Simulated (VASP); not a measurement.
Wanted: the native input for a VASP 6.6.1 run.

```yaml
Task: single point
Functional: PBE
Potentials_or_basis: VASP PAW PBE potentials, release 64 (Ni)
Cutoff: 520 eV
k_mesh: 8 × 13 × 10
Occupations: fermi-dirac, width 0.05 eV
Spin: no spin polarisation
Dipole_correction: no
Further_INCAR_settings: ALGO = Normal; EDIFF = 1e-07; NBANDS = 17; ISYM = 0
```

The structure of Ni lies in POSCAR:

```
Ni
1.0
   -1.7673500000     -3.5347000000     -1.7673500000
   -1.7673500000      0.0000000000     -1.7673500000
    1.7673500000      0.0000000000     -1.7673500000
Ni
2
Direct
    0.0000000000      0.0000000000      0.0000000000
    0.5000000000      0.0000000000      0.5000000000
```

These files were run (other wordings do the same):

INCAR

```
SYSTEM = Ni
PREC = Accurate ; ENCUT = 520
EDIFF = 1E-7 ; ISMEAR = -1
SIGMA = 0.05 ; LREAL = .False.
LASPH = .True. ; NELM = 100
ALGO = Normal ; ISIF = 2
LWAVE = .False. ; LCHARG = .False.
GGA = PE ; NBANDS = 17
ISYM = 0
```

KPOINTS

```
regular mesh
0
Gamma
  8 13 10
  0 0 0
```

Potentials or basis: VASP PAW PBE potentials, release 64 (Ni).

Launch:

```bash
$ cat potpaw_PBE.64/Ni/POTCAR > POTCAR
$ mpirun -np 1 vasp_std > vasp.out
```

It gave:

The pressure is -3.7 GPa and the band gap on the k mesh is zero (band 10 reaches 9.15 eV, above the bottom of band 11 at 8.46 eV).

Caveat: the run has no spin polarisation.

It took 90 s on 1 thread of Intel(R) Xeon(R) Platinum 8375C CPU @ 2.90GHz (Ice Lake), on a shared host, peak memory 0.27 GiB.
